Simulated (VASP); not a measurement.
Ti2WN3: single point with PBE

Crystal: Ti2WN3.

```
CELL_PARAMETERS angstrom
5.39098 0.00000 0.00000
-2.69549 4.66873 0.00000
0.00000 0.00000 3.04787
ATOMIC_POSITIONS crystal
Ti 0.66667 0.33333 0.50000
Ti 0.33333 0.66667 0.50000
W 0.00000 0.00000 0.50000
N 0.66667 0.00000 0.00000
N 0.33333 0.33333 0.00000
N 0.00000 0.66667 0.00000
```

```json
{
  "Program": "VASP 6.6.1",
  "Task": "single point",
  "Functional": "PBE",
  "Potentials or basis": "VASP PAW PBE potentials, release 64 (Ti_sv, W_sv, N)",
  "Cutoff": "600 eV",
  "k mesh": "6 × 6 × 6",
  "Occupations": "gaussian, width 0.1 eV",
  "Spin": "collinear spin",
  "Starting moments": "[1.0, 1.0, 0.0, 0.0, 0.0, 0.0] μB"
}
```

- Pressure: -45.2 GPa
- Largest force: 0.864 eV/Å
- Net moment: 0.04 μB per cell
- Valence electrons inside the program's atomic spheres: Ti 10.03; W 11.59; N 3.54

Forces on the atoms (eV/Å):
```
Ti   0.000  0.000  0.000
Ti   0.000  0.000  0.000
W    0.000  0.000  0.000
N    0.864  0.000  0.000
N   -0.432 -0.749  0.000
N   -0.432  0.749  0.000
```

Stress tensor (GPa, compression positive):
```
-40.12   0.00   0.00
  0.00 -40.12   0.00
  0.00   0.00 -55.40
```

Levels at points of the mesh, in eV from the Fermi level:
Spin up:
```
           k point  band 25  band 26  band 27  band 28  band 29  band 30
(0.00, 0.00, 0.00)    -1.41     0.75     0.75     1.12     1.12     1.45
(0.50, 0.00, 0.00)    -1.57    -1.04    -0.39     1.61     1.67     1.78
(0.00, 0.00, 0.50)    -0.08    -0.08     0.69     0.69     2.08     2.49
(0.50, 0.00, 0.50)    -0.76    -0.25     0.10     1.77     1.89     2.37
```
Spin down:
```
           k point  band 23  band 24  band 25  band 26  band 27  band 28  band 29  band 30  band 31  band 32
(0.00, 0.00, 0.00)    -2.44    -1.94    -1.41     0.76     0.76     1.12     1.12     1.45     1.75     1.81
(0.50, 0.00, 0.00)    -2.08    -1.64    -1.57    -1.03    -0.38     1.62     1.68     1.79     1.89     2.03
(0.00, 0.00, 0.50)    -1.69    -1.69    -0.06    -0.06     0.71     0.71     2.09     2.50     2.50     2.76
(0.50, 0.00, 0.50)    -2.37    -2.32    -0.74    -0.23     0.12     1.78     1.90     2.37     2.47     2.70
```

Run time: 7.7 min on 1 thread of Oxide Virtual Turin-like Processor, with other jobs on the host, peak memory 0.33 GiB.

Caveat: the stress differs along the axes, from -55 to -40 GPa; spin-orbit coupling is left out, which moves the levels of the heavy elements.
